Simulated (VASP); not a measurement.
Here is a VASP 6.6.1 calculation.

The input INCAR:

```
ALGO = Normal ; EDIFF = 1E-7
ENCUT = 520 ; GGA = PE
ISIF = 2 ; ISMEAR = 0
LASPH = T ; LCHARG = F
LREAL = F ; LWAVE = F
NBANDS = 15 ; NELM = 80
PREC = Accurate ; SIGMA = 0.05
```

The input KPOINTS:

```
k-points
0
Gamma
  8 8 8
```

File POSCAR:

```
KF
1.0
    0.0000000000      2.7105354767      2.8121805571
    2.6156667350      0.0000000000      2.8121805571
    2.6156667350      2.7105354767      0.0000000000
K F
1 1
Direct
    0.0000000000      0.0000000000      0.0000000000
    0.5000000000      0.5000000000      0.5000000000
```

Potentials or basis: VASP PAW PBE potentials, release 64 (K_sv, F).

Launch:

```sh
$ cat potpaw_PBE.64/K_sv/POTCAR potpaw_PBE.64/F/POTCAR > POTCAR
$ mpirun -np 1 vasp_std > vasp.out
```

(1) Predict the band gap on the k mesh.

(2) What does it give for the pressure?

## Answers

(1) 5.87 eV.

(2) 0.3 GPa.

Caveat: the cell differs from its parent crystal (normal strain along x -0.0350, normal strain along z +0.0375).

Time and hardware: a run of the PBE single point behind this (2 atoms in its input) took 30 s of wall time on one MPI rank of Intel Xeon 6975P-C (Granite Rapids). The host was shared with other jobs, which can slow a run.
